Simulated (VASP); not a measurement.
Here is a VASP 6.6.1 calculation.

File INCAR:

```
SYSTEM = NaAl3O
PREC = Accurate
ENCUT = 600
EDIFF = 1E-7
ISMEAR = 0
SIGMA = 0.1
LREAL = .False.
LASPH = .True.
NELM = 120
ALGO = Normal
ISIF = 3
LWAVE = .False.
LCHARG = .False.
GGA = PE
IBRION = 2
NSW = 90
EDIFFG = -0.04
GGA_COMPAT = .False.
NELMIN = 4
```

KPOINTS

```
regular mesh
0
Gamma
  4 4 4
  0 0 0
```

Contents of POSCAR:

```
NaAl3O
1.0
    4.0072107400      0.0000000000      0.0000000000
    0.0000000000      4.0072107400      0.0000000000
    0.0000000000      0.0000000000      4.0072107400
Na Al O
1 3 1
Direct
    0.0000000000      0.0000000000      0.0000000000
    0.0000000000      0.5000000000      0.5000000000
    0.5000000000      0.0000000000      0.5000000000
    0.5000000000      0.5000000000      0.0000000000
    0.5000000000      0.5000000000      0.5000000000
```

Potentials or basis: VASP PAW PBE potentials, release 64 (Na_pv, Al, O).

Command:

```bash
$ cat potpaw_PBE.64/Na_pv/POTCAR potpaw_PBE.64/Al/POTCAR potpaw_PBE.64/O/POTCAR > POTCAR
$ mpirun -np 1 vasp_std > vasp.out
```

Question: Estimate the relaxed cell.

Answer: a = 4.424 Å, b = 4.424 Å, c = 4.424 Å, α = 90.00°, β = 90.00°, γ = 90.00°.

Question: Estimate the space group after relaxing (to 0.1 Å).

Answer: Pm-3m (No. 221).

Question: Estimate the band gap on the k mesh.

Answer: Zero (bands 11 and 12 overlap by 1.45 eV).

Final structure:
```
Na Al O
1.0
     4.42408    0.00000    0.00000
     0.00000    4.42408    0.00000
     0.00000    0.00000    4.42408
Na Al O
1 3 1
Cartesian
  0.0000 0.0000 0.0000
  0.0000 2.2120 2.2120
  2.2120 0.0000 2.2120
  2.2120 2.2120 0.0000
  2.2120 2.2120 2.2120
```

Caveat: the k points lie up to 0.36 Å⁻¹ apart in the final cell, too coarse for converged energies and pressures of a metal.

Timing: the PBE cell relaxation behind this (5 atoms in its input) took 43 s of wall time on one MPI rank of Intel Xeon 8481C. The host was shared, so the time is rough.
